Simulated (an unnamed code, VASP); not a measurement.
InP: VASP beside the unnamed code

```xyz
2
Lattice="0.0000 2.6867 3.2240 2.6867 0.0000 3.2240 2.6867 2.6867 0.0000" Properties=species:S:1:pos:R:3 pbc="T T T"
In    0.0000    0.0000    0.0000
P     2.6867    2.6867    3.2240
```

Alike in both runs: task single point; functional PBEsol; k mesh 16 × 16 × 16; occupations gaussian, width 0.15 eV; no spin polarisation.

```csv
,VASP,unnamed code
version,VASP 6.6.1,unnamed code
potentials or method,"VASP PAW PBE potentials, release 64 (In_d, P)","scalar-relativistic, plane waves, PAW"
plane-wave cutoff (eV),520,420
valence electrons in the cell,18,18
```

|  | VASP | unnamed code | unnamed code less VASP |
| --- | --- | --- | --- |
| gap on the k mesh at the Fermi level (eV) | none | none | - |
| pressure (GPa) | -4.9 | -4.9 | -0.01 |
| traceless stress, the component that is largest in VASP (GPa) | -4.93 | -4.92 | +0.016 |

VASP's potentials were made for PBE, not for PBEsol. A gap of «none» marks a metal or a gap that the smearing closes.

Time and hardware:

- unnamed code: 29 s of wall time on 1 thread of an Intel Xeon at 2.5 GHz (Skylake/Cascade Lake), started by `dft run input.yaml --threads 1 --pin off --max-ram 2560MiB --backend cpu --events-out ev --progress --plain --runs-dir out`.

Each run was timed once on a shared host, so it is rough. A time includes anything else that the run computed. The unnamed code was a development build. These times show the scale of the cost.
